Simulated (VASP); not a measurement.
MgSe: single point with PBE+D3(BJ)

Crystal: MgSe.

```
Se Mg
1.0
     0.00000    2.71206    2.71206
     2.71206    0.00000    2.71206
     2.71206    2.71206    0.00000
Se Mg
1 1
Cartesian
  2.7121 2.7121 2.7121
  0.0000 0.0000 0.0000
```

| Quantity | Value |
| --- | --- |
| Program | VASP 6.6.1 |
| Task | single point |
| Functional | PBE |
| Dispersion | D3(BJ) |
| Potentials or basis | VASP PAW PBE potentials, release 64 (Se, Mg) |
| Cutoff | 600 eV |
| k mesh | 8 × 8 × 8 |
| Occupations | fermi-dirac, width 0.05 eV |
| Spin | no spin polarisation |
| Dipole correction | no |
| Further INCAR settings | ALGO = Normal; EDIFF = 1e-06; NBANDS = 11 |

* Pressure: -0.1 GPa
* Band gap on the k mesh: 1.83 eV, indirect (least direct gap 2.70 eV)
* Dispersion energy per atom: -0.379 eV

Levels at points of the mesh, in eV from the valence-band top:
| k point | band 1 | band 2 | band 3 | band 4 | band 5 | band 6 | band 7 | band 8 |
| --- | --- | --- | --- | --- | --- | --- | --- | --- |
| (0.00, 0.00, 0.00) | -13.03 | 0.00 | 0.00 | 0.00 | 2.70 | 7.41 | 7.41 | 7.41 |
| (0.50, 0.00, 0.00) | -11.87 | -5.03 | -0.60 | -0.60 | 3.84 | 6.12 | 6.12 | 8.74 |
| (0.50, 0.50, 0.00) | -11.54 | -4.35 | -1.82 | -1.82 | 1.83 | 3.92 | 11.90 | 12.32 |

It took 11 s on 1 thread of Intel(R) Xeon(R) Platinum 8488C (Sapphire Rapids) (shared host), peak memory 0.19 GiB.

A k mesh can miss the band edges.
